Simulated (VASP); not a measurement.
# Be (I4/mmm) in VASP: further runs

Runs on Be. Level: PBE. Tasks: electric field gradients.

Program: VASP 6.6.1. These are calculated values, not measurements. Logs are shortened: lines on timing, memory, paths and dates and some standing lists are left out, and cuts for length are marked.

## Step 1: The cell of the first run

The structure is tetragonal, space group I4/mmm (No. 139). The conventional cell has a = 2.539 Å, b = 2.539 Å, c = 2.425 Å, α = 90.00°, β = 90.00°, γ = 90.00°. Within 2.9 Å of Be (site symmetry 4/mmm) lie 14 Be at 2.17 to 2.54 Å.

## Step 2: Electric field gradients, PBE (z stretched by -3 % at fixed volume)

The input, INCAR:

```
PREC = Accurate
ENCUT = 520
EDIFF = 1E-8
ISMEAR = -1
SIGMA = 0.05
LREAL = False
LASPH = True
NELM = 60
ALGO = Normal
ISIF = 2
LWAVE = False
LCHARG = False
GGA = PE
LEFG = True
NBANDS = 7
```

The input, KPOINTS:

```
Automatic mesh
0
Gamma
  20 20 20
```

The input, POSCAR:

```
Be
1.0
   -1.2694215948      1.2694215948      1.2127282195
    1.2694215948     -1.2694215948      1.2127282195
    1.2694215948      1.2694215948     -1.2127282195
Be
1
Direct
    0.0000000000      0.0000000000      0.0000000000
```

Potentials or basis: VASP PAW PBE potentials, release 64 (Be).

Command:

```console
$ cat potpaw_PBE.64/Be/POTCAR > POTCAR
$ mpirun -np 1 vasp_std > vasp.out
```

OUTCAR:

```text
PREC = Accurate
   ENCUT = 520
   EDIFF = 1E-8
   ISMEAR = -1
   LREAL = False
   LASPH = True
   NELM = 60
   ISIF = 2
   GGA = PE

 ion  position               nearest neighbor table
   1  0.000  0.000  0.000-

  LATTYP: Found a body centered tetragonal cell.
 ALAT       =     2.5388431896
 C/A-ratio  =     0.9553392068

  Lattice vectors:

 A1 = (  -1.2694215948,   1.2694215948,   1.2127282195)
 A2 = (   1.2694215948,  -1.2694215948,   1.2127282195)
 A3 = (   1.2694215948,   1.2694215948,  -1.2127282195)

Analysis of symmetry for initial positions (statically):
=====================================================================
 Subroutine PRICEL returns:
 Original cell was already a primitive cell.

 Routine SETGRP: Setting up the symmetry group for a
 body centered tetragonal supercell.

 Subroutine GETGRP returns: Found 16 space group operations
 (whereof 16 operations were pure point group operations)
 out of a pool of 16 trial point group operations.

The static configuration has the point symmetry D_4h.

Analysis of symmetry for dynamics (positions and initial velocities):
=====================================================================
 Subroutine PRICEL returns:
 Original cell was already a primitive cell.

 Routine SETGRP: Setting up the symmetry group for a
 body centered tetragonal supercell.

 Subroutine GETGRP returns: Found 16 space group operations
 (whereof 16 operations were pure point group operations)
 out of a pool of 16 trial point group operations.

The dynamic configuration has the point symmetry D_4h.

 Subroutine INISYM returns: Found 16 space group operations
 (whereof 16 operations are pure point group operations),
 and found     1 'primitive' translations

----------------------------------------------------------------------------------------

                                     Primitive cell

  volume of cell :       7.8169

  direct lattice vectors                    reciprocal lattice vectors
    -1.269421595  1.269421595  1.212728219     0.000000000  0.393880175  0.412293531
     1.269421595 -1.269421595  1.212728219     0.393880175  0.000000000  0.412293531
     1.269421595  1.269421595 -1.212728219     0.393880175  0.393880175  0.000000000

  length of vectors
     2.166465348  2.166465348  2.166465348     0.570199569  0.570199569  0.557030686

  position of ions in fractional coordinates (direct lattice)
     0.000000000  0.000000000  0.000000000

  ion indices of the primitive-cell ions
   primitive index   ion index
                 1           1

----------------------------------------------------------------------------------------

 KPOINTS: Automatic mesh

Automatic generation of k-mesh.
 Grid dimensions read from file:
 generate k-points for:   20   20   20

 Generating k-lattice:

  Cartesian coordinates                     Fractional coordinates (reciprocal lattice)
     0.000000000  0.019694009  0.020614677     0.050000000 -0.000000000  0.000000000
     0.019694009  0.000000000  0.020614677    -0.000000000  0.050000000  0.000000000
     0.019694009  0.019694009  0.000000000     0.000000000  0.000000000  0.050000000

  Length of vectors
     0.028509978  0.028509978  0.027851534

  Shift w.r.t. Gamma in fractional coordinates (k-lattice)
     0.000000000  0.000000000  0.000000000

 Subroutine IBZKPT returns following result:
 ===========================================

 Found    641 irreducible k-points:

 Following reciprocal coordinates:
            Coordinates               Weight
  0.000000  0.000000  0.000000      1.000000
  0.050000  0.000000 -0.000000      8.000000
  0.100000  0.000000 -0.000000      8.000000
  0.150000  0.000000 -0.000000      8.000000
  0.200000  0.000000 -0.000000      8.000000
  0.250000  0.000000 -0.000000      8.000000
[... 16 lines left out ...]
 -0.400000  0.050000  0.000000     16.000000
 -0.350000  0.050000  0.000000     16.000000
 [... further k-points ...]
   k-points           NKPTS =    641   k-points in BZ     NKDIM =    641   number of bands    NBANDS=      7
   number of dos      NEDOS =    301   number of ions     NIONS =      1
   total plane-waves  NPLWV =   4096
   dimension x,y,z NGX =    16 NGY =   16 NGZ =   16
   dimension x,y,z NGXF=    32 NGYF=   32 NGZF=   32
   ions per type =               1
   NGX,Y,Z   is equivalent  to a cutoff of  12.28, 12.28, 12.28 a.u.
   NGXF,Y,Z  is equivalent  to a cutoff of  24.56, 24.56, 24.56 a.u.
 SYSTEM =  unknown system
   PREC   = accura    normal or accurate (medium, high low for compatibility)
   ISTART =      0    job   : 0-new  1-cont  2-samecut
   ICHARG =      2    charge: 1-file 2-atom 10-const
   ISPIN  =      1    spin polarized calculation?
   LNONCOLLINEAR =      F non collinear calculations
   LSORBIT =      F    spin-orbit coupling
   LASPH  =      T    aspherical Exc in radial PAW
   ENCUT  =  520.0 eV  38.22 Ry    6.18 a.u.   4.03  4.03  4.03*2*pi/ulx,y,z
   NELM   =     60;   NELMIN=  2; NELMDL= -5     # of ELM steps
   EDIFF  = 0.1E-07   stopping-criterion for ELM
   LREAL  =      F    real-space projection
   EDIFFG = 0.1E-06   stopping-criterion for IOM
   NSW    =      0    number of steps for IOM
   IBRION =     -1    ionic relax: 0-MD 1-quasi-New 2-CG
   NFREE  =      0    steps in history (QN), initial steepest desc. (CG)
   ISIF   =      2    stress and relaxation
   ISYM   =      2    0-nonsym 1-usesym 2-fastsym
   POTIM  = 0.5000    time-step for ionic-motion
   TEBEG  =    0.0;   TEEND  =   0.0 temperature during run
   PSTRESS=    0.0 pullay stress
   NELECT =       2.0000    total number of electrons
   NUPDOWN=      -1.0000    fix difference up-down
   EMIN   =  10.00;   EMAX   =-10.00  energy-range for DOS
   EFERMI =   0.00;   METHOD = LEGACY
   ISMEAR =    -1;   SIGMA  =   0.05  broadening in eV -4-tet -1-fermi 0-gaus
   EFERMI_NEDOS =   21; number of points for ismear=-14 and -15
   IALGO  =     38    algorithm
   IMIX   =      4    mixing-type and parameters
     AMIX     =   0.40;   BMIX     =  1.00
     AMIX_MAG =   1.60;   BMIX_MAG =  1.00
  volume/ion in A,a.u.               =       7.82        52.75
  Fermi-wavevector in a.u.,A,eV,Ry     =   1.039297  1.963987 14.696178  1.080139
  Thomas-Fermi vector in A             =   2.173821
   LORBIT       =      0    0 simple, 1 ext, 2 COOP (PROOUT), +10 PAW based schemes
   GGA     = PE    functional components
   LHFCALC =     F    Hartree Fock is set to
   AEXX    =    0.0000 exact exchange contribution
   IVDW    =     0    specifies the selected vdW correction
   LEPSILON=     F    determine dielectric tensor
   LRPA    =     F    only Hartree local field effects (RPA)
 non-spin polarized calculation
  energy-cutoff  :      520.00
  volume of cell :        7.82
 maximum number of plane-waves:       228
   NGX =  7   NGY =  7   NGZ =  7

 number of electron       2.0000000 magnetization

 Free energy of the ion-electron system (eV)
  ---------------------------------------------------
  ext. energy  EPLUGINS =         0.00000000
  ---------------------------------------------------
  free energy    TOTEN  =        -3.66395646 eV

  energy without entropy =       -3.66215549  energy(sigma->0) =       -3.66305598

 E-fermi :   8.0008     XC(G=0): -10.6494

 val. band max:        7.9885599496   @ k =   0.5000   0.5000  -0.0000
 cond. band min:       8.0202807583   @ k =   0.4500   0.4500   0.0500
 fundamental gap:      0.0317208087
 Fermi energy:         8.0007815063

 k-point     1 :       0.0000    0.0000    0.0000
  band No.  band energies     occupation
      1      -4.2960      2.00000
      2      27.2511      0.00000
      3      27.2511      0.00000
      4      27.7280      0.00000
      5      37.4777      0.00000
      6      39.5590      0.00000
      7      39.5590      0.00000

 k-point     2 :       0.0500    0.0000   -0.0000
  band No.  band energies     occupation
      1      -4.2066      2.00000
      2      26.8737      0.00000
      3      26.9959      0.00000
      4      27.4753      0.00000
      5      37.0934      0.00000
      6      37.8550      0.00000
      7      39.2949      0.00000

 k-point     3 :       0.1000    0.0000   -0.0000
  band No.  band energies     occupation
      1      -3.9383      2.00000
      2      25.9160      0.00000
      3      25.9407      0.00000
      4      26.9693      0.00000
      5      35.5331      0.00000
      6      35.5361      0.00000
      7      39.5302      0.00000
[... 191 lines left out ...]
 k-point    23 :      -0.4000    0.0500    0.0000
  band No.  band energies     occupation
      1       0.6675      2.00000
      2      12.2139      0.00000
      3      20.2540      0.00000
      4      22.9471      0.00000
      5      29.6716      0.00000
      6      33.8118      0.00000
      7      42.8265      0.00000

 k-point    24 :      -0.3500    0.0500    0.0000
  band No.  band energies     occupation
      1      -0.5061      2.00000
      2      14.6243      0.00000
      3      20.8384      0.00000
      4      23.4923      0.00000
      5      30.3549      0.00000
      6      33.5552      0.00000
      7      41.6315      0.00000

 [... further k-points ...]
[... 5 lines left out ...]
  --------------------------------------------------------------------------------------
  -------------------------------------------------------------------------------------
  Total       -0.0405968     -0.0405968      0.1427238      0.0000000      0.0000000      0.0000000
  in kB       -8.3208329     -8.3208329     29.2530944      0.0000000      0.0000000      0.0000000
  external PRESSURE =       4.2038095 kB  Pullay stress =       0.0000000 kB

 VOLUME and BASIS-vectors are now :
 -----------------------------------------------------------------------------
  energy-cutoff  :      520.00
  volume of cell :        7.82
      direct lattice vectors                 reciprocal lattice vectors
    -1.269421595  1.269421595  1.212728219     0.000000000  0.393880175  0.412293531
     1.269421595 -1.269421595  1.212728219     0.393880175  0.000000000  0.412293531
     1.269421595  1.269421595 -1.212728219     0.393880175  0.393880175  0.000000000

 POSITION                                       TOTAL-FORCE (eV/Angst)
 -----------------------------------------------------------------------------------
      0.00000      0.00000      0.00000        -0.000000      0.000000      0.000000
 -----------------------------------------------------------------------------------
    total drift:                                0.000000     -0.000000      0.000000

  FREE ENERGIE OF THE ION-ELECTRON SYSTEM (eV)
  ---------------------------------------------------
  free  energy   TOTEN  =        -3.6639564616 eV

  energy  without entropy=       -3.6621554925  energy(sigma->0) =       -3.66305598

 Electric field gradients (V/A^2)
---------------------------------------------------------------------
 ion       V_xx      V_yy      V_zz      V_xy      V_xz      V_yz
---------------------------------------------------------------------
   1       0.373     0.373    -0.746    -0.000    -0.000    -0.000
---------------------------------------------------------------------

 Electric field gradients after diagonalization (V/A^2)
 (convention: |V_zz| > |V_xx| > |V_yy|)
----------------------------------------------------------------------
 ion       V_xx      V_yy      V_zz     asymmetry (V_yy - V_xx)/ V_zz
----------------------------------------------------------------------
   1       0.373     0.373    -0.746       0.000
----------------------------------------------------------------------

           NMR quadrupolar parameters

 Cq : quadrupolar parameter    Cq=e*Q*V_zz/h
 eta: asymmetry parameters     (V_yy - V_xx)/ V_zz
 Q  : nuclear electric quadrupole moment in mb (millibarn)
----------------------------------------------------------------------
 ion       Cq(MHz)       eta       Q (mb)
----------------------------------------------------------------------
   1      -0.002       0.000       1.000
----------------------------------------------------------------------
```

It took 19 s on 1 thread of AMD EPYC 7R13 (Zen 3), shared host; peak memory 0.1 GiB.

What came out:

```
Free energy            : -3.6640 eV
Pressure               : 0.4 GPa
Band gap on the k mesh : zero (band 1 reaches 11.38 eV, above the bottom of band 2 at 6.83 eV)
```

Electric field gradients, principal values (V/Å²):
| atom | least | middle | greatest (by size) |
| --- | --- | --- | --- |
| 1 Be | 0.373 | 0.373 | -0.746 |

Caveat: without QUAD_EFG the Cq values of the log hold for a quadrupole moment of 1 mb, not for the nuclei.

## Step 3: Electric field gradients, PBE (z stretched by -3 % at fixed volume)

The input, INCAR:

```
SYSTEM = Be
PREC     = Accurate       ! precision mode
ENCUT    = 520            ! plane-wave cutoff, eV
EDIFF    = 1E-8           ! SCF threshold, eV
ISMEAR   = -1             ! smearing method
SIGMA    = 0.05           ! smearing width, eV
LREAL    = .False.        ! projectors in reciprocal space
LASPH    = .True.         ! aspherical terms in the spheres
NELM     = 100            ! most SCF steps
ALGO     = Normal         ! electronic algorithm
ISIF     = 2              ! what is computed and relaxed
LWAVE    = .False.        ! write WAVECAR
LCHARG   = .False.        ! write CHGCAR
GGA      = PE             ! functional
LEFG     = .True.       
NBANDS   = 7              ! bands
```

The input, KPOINTS:

```
Automatic mesh
0
Gamma
  20 20 20
  0 0 0
```

POSCAR is that of step 2.

Potentials or basis: VASP PAW PBE potentials, release 64 (Be).

Command:

```console
$ cat potpaw_PBE.64/Be/POTCAR > POTCAR
$ mpirun -np 1 vasp_std > vasp.out
```

OUTCAR:

```text
SYSTEM = Be
   PREC = Accurate
   ENCUT = 520
   EDIFF = 1E-8
   ISMEAR = -1
   LREAL = .False.
   LASPH = .True.
   NELM = 100
   ISIF = 2
   GGA = PE

 ion  position               nearest neighbor table
   1  0.000  0.000  0.000-

  LATTYP: Found a body centered tetragonal cell.
 ALAT       =     2.5388431896
 C/A-ratio  =     0.9553392068

  Lattice vectors:

 A1 = (  -1.2694215948,   1.2694215948,   1.2127282195)
 A2 = (   1.2694215948,  -1.2694215948,   1.2127282195)
 A3 = (   1.2694215948,   1.2694215948,  -1.2127282195)

Analysis of symmetry for initial positions (statically):
=====================================================================
 Subroutine PRICEL returns:
 Original cell was already a primitive cell.

 Routine SETGRP: Setting up the symmetry group for a
 body centered tetragonal supercell.

 Subroutine GETGRP returns: Found 16 space group operations
 (whereof 16 operations were pure point group operations)
[... 419 lines left out ...]

 VOLUME and BASIS-vectors are now :
 -----------------------------------------------------------------------------
  energy-cutoff  :      520.00
  volume of cell :        7.82
      direct lattice vectors                 reciprocal lattice vectors
    -1.269421595  1.269421595  1.212728219     0.000000000  0.393880175  0.412293531
     1.269421595 -1.269421595  1.212728219     0.393880175  0.000000000  0.412293531
     1.269421595  1.269421595 -1.212728219     0.393880175  0.393880175  0.000000000

 POSITION                                       TOTAL-FORCE (eV/Angst)
 -----------------------------------------------------------------------------------
      0.00000      0.00000      0.00000        -0.000000      0.000000      0.000000
 -----------------------------------------------------------------------------------
    total drift:                                0.000000     -0.000000      0.000000

  FREE ENERGIE OF THE ION-ELECTRON SYSTEM (eV)
  ---------------------------------------------------
  free  energy   TOTEN  =        -3.6639564616 eV

  energy  without entropy=       -3.6621554925  energy(sigma->0) =       -3.66305598

 Electric field gradients (V/A^2)
---------------------------------------------------------------------
 ion       V_xx      V_yy      V_zz      V_xy      V_xz      V_yz
---------------------------------------------------------------------
   1       0.373     0.373    -0.746    -0.000    -0.000    -0.000
---------------------------------------------------------------------

 Electric field gradients after diagonalization (V/A^2)
 (convention: |V_zz| > |V_xx| > |V_yy|)
----------------------------------------------------------------------
 ion       V_xx      V_yy      V_zz     asymmetry (V_yy - V_xx)/ V_zz
----------------------------------------------------------------------
   1       0.373     0.373    -0.746       0.000
----------------------------------------------------------------------

           NMR quadrupolar parameters

 Cq : quadrupolar parameter    Cq=e*Q*V_zz/h
 eta: asymmetry parameters     (V_yy - V_xx)/ V_zz
 Q  : nuclear electric quadrupole moment in mb (millibarn)
----------------------------------------------------------------------
 ion       Cq(MHz)       eta       Q (mb)
----------------------------------------------------------------------
   1      -0.002       0.000       1.000
----------------------------------------------------------------------
```

OSZICAR:

```text
N       E                     dE             d eps       ncg     rms          rms(c)
DAV:   1    -0.242057796322E+01   -0.24206E+01   -0.11576E+03  9688   0.237E+02
DAV:   2    -0.369237836898E+01   -0.12718E+01   -0.12225E+01 12593   0.260E+01
DAV:   3    -0.369436784395E+01   -0.19895E-02   -0.19893E-02 10066   0.908E-01
DAV:   4    -0.369436819575E+01   -0.35181E-06   -0.35141E-06 13468   0.118E-02
DAV:   5    -0.369436819546E+01    0.29621E-09   -0.53338E-10 10185   0.642E-05    0.788E-01
DAV:   6    -0.367252216589E+01    0.21846E-01   -0.24818E-03  9947   0.484E-01    0.485E-01
DAV:   7    -0.366397745980E+01    0.85447E-02   -0.24383E-03  9821   0.504E-01    0.182E-02
DAV:   8    -0.366395650143E+01    0.20958E-04   -0.74737E-06 10290   0.232E-02    0.660E-03
DAV:   9    -0.366395664978E+01   -0.14835E-06   -0.11675E-06 10969   0.782E-03    0.306E-04
DAV:  10    -0.366395656182E+01    0.87958E-07   -0.27868E-09 10465   0.545E-04    0.240E-04
DAV:  11    -0.366395646243E+01    0.99388E-07   -0.27918E-09  8050   0.455E-04    0.521E-06
DAV:  12    -0.366395646158E+01    0.85737E-09   -0.38650E-11  4921   0.367E-05
   1 F= -.36639565E+01 E0= -.36630560E+01  d E =-.180097E-02
```

Run time: 18 s. Hardware: 1 thread of AMD EPYC 7R13 (Zen 3), shared host; peak memory 0.1 GiB.

Results:

```yaml
Free_energy: -3.6640 eV
Pressure: 0.4 GPa
Band_gap_on_the_k_mesh: zero (band 1 reaches 11.38 eV, above the bottom of band 2 at 6.83 eV)
```

Stress tensor (GPa, compression positive):
```
-0.83  0.00  0.00
 0.00 -0.83  0.00
 0.00  0.00  2.93
```

Levels at points of the mesh, in eV from the Fermi level:
| k point | band 1 | band 2 | band 3 | band 4 | band 5 | band 6 |
| --- | --- | --- | --- | --- | --- | --- |
| (0.00, 0.00, 0.00) | -12.30 | 19.25 | 19.25 | 19.73 | 29.48 | 31.56 |
| (0.50, 0.00, 0.00) | -5.13 | 0.59 | 11.96 | 15.01 | 19.91 | 26.02 |
| (0.50, 0.50, 0.00) | -5.49 | -0.01 | 13.03 | 16.49 | 21.62 | 26.96 |
| (0.50, 0.50, 0.50) | 3.38 | 3.38 | 5.21 | 9.27 | 10.27 | 18.61 |

Electric field gradients, principal values (V/Å²):
```csv
atom,least,middle,greatest (by size)
1 Be,0.373,0.373,-0.746
```

Caveat: without QUAD_EFG the Cq values of the log hold for a quadrupole moment of 1 mb, not for the nuclei.
